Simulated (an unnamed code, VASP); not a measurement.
**TiAl3: VASP beside the unnamed code**

The input INCAR:

```
ALGO     = Fast           # electronic algorithm
EDIFF    = 1E-6           # SCF threshold, eV
ENCUT    = 520            # plane-wave cutoff, eV
ISIF     = 2              # what is computed and relaxed
ISMEAR   = 0              # smearing method
LASPH    = True           # aspherical terms in the spheres
LCHARG   = False          # write CHGCAR
LREAL    = False          # projectors in reciprocal space
LWAVE    = False          # write WAVECAR
NBANDS   = 31             # bands
NELM     = 100            # most SCF steps
PREC     = Accurate       # precision mode
SIGMA    = 0.15           # smearing width, eV
```

Contents of KPOINTS:

```
k-points
0
Gamma
  10 8 8
```

File POSCAR:

```
TiAl3
1.0
   -3.9105245017      0.0000000000      0.0000000000
    0.0000000000      3.9105245017      3.9105245017
    0.0000000000      3.9105245017     -3.9105245017
Ti Al
2 6
Direct
    0.0000000000      0.5000000000      0.5000000000
    0.0000000000      0.0000000000      0.0000000000
    0.5000000000      0.7269851845      0.7730148155
    0.5000000000      0.2730148155      0.2269851845
    0.5000000000      0.7269851845      0.2269851845
    0.5000000000      0.2730148155      0.7730148155
    0.0000000000      0.5000000000      0.0000000000
    0.0000000000      0.0000000000      0.5000000000
```

Input for the unnamed code:

```yaml
crystal:
  lattice:
    - [-3.9105245017, 0.0, 0.0]
    - [0.0, 3.9105245017, 3.9105245017]
    - [0.0, 3.9105245017, -3.9105245017]
  atoms:
    - { symbol: Ti, position: [0.0, 0.5, 0.5] }
    - { symbol: Ti, position: [0.0, 0.0, 0.0] }
    - { symbol: Al, position: [0.5, 0.7269851845, 0.7730148155] }
    - { symbol: Al, position: [0.5, 0.2730148155, 0.2269851845] }
    - { symbol: Al, position: [0.5, 0.7269851845, 0.2269851845] }
    - { symbol: Al, position: [0.5, 0.2730148155, 0.7730148155] }
    - { symbol: Al, position: [0.0, 0.5, 0.0] }
    - { symbol: Al, position: [0.0, 0.0, 0.5] }
basis:
  ecutwfc: 520.0
kpoints:
  mp_grid: { grid: [10, 8, 8] }
hamiltonian:
  xc: lda
  pseudopotentials: { kind: paw, paw: { folder: soft_1 } }
scf:
  occupations: { method: gaussian, width: 0.15 }
output:
  forces: true
  stress: true
  eigenvalues: true
```

Change from the starting cell: mode 4 frozen in at +0.000 Å and mode 18 at -0.180 Å (largest displacements).

Alike in both runs: task single point; functional LDA; k mesh 10 × 8 × 8; occupations gaussian, width 0.15 eV; no spin polarisation.

|  | VASP | unnamed code |
| --- | --- | --- |
| version | VASP 6.6.1 | unnamed code |
| potentials or method | VASP PAW LDA potentials, release 64 (Ti_sv, Al) | scalar-relativistic, plane waves, PAW |
| plane-wave cutoff (eV) | 520 | 520 |
| valence electrons in the cell | 42 | 42 |

```tsv
	VASP	unnamed code	unnamed code less VASP
gap on the k mesh at the Fermi level (eV)	none	none	-
pressure (GPa)	2.7	2.5	-0.21
traceless stress, the component that is largest in VASP (GPa)	-1.37	-1.36	+0.009
rms of the force components (eV/Å)	0.742	0.736	-0.0064
```

The unnamed code warns that its potentials were made for another functional, while VASP's fit it. LDA's correlation is that of Perdew and Zunger in VASP and of Perdew and Wang (1992) in the unnamed code. Atom by atom the forces differ by 0.006 eV/Å (rms over components). A gap of «none» marks a metal or a gap that the smearing closes.

Time and hardware:

- unnamed code: 13 s of wall time on 4 threads of an Arm Neoverse N1, started by `dft run input.yaml --threads 4 --pin off --max-ram 8192MiB --backend cpu --events-out ev --progress --plain --runs-dir out`.

Each time is that of a single run on a host shared with other jobs, which can slow it. A time includes anything else that the run computed. The unnamed code was a development build.
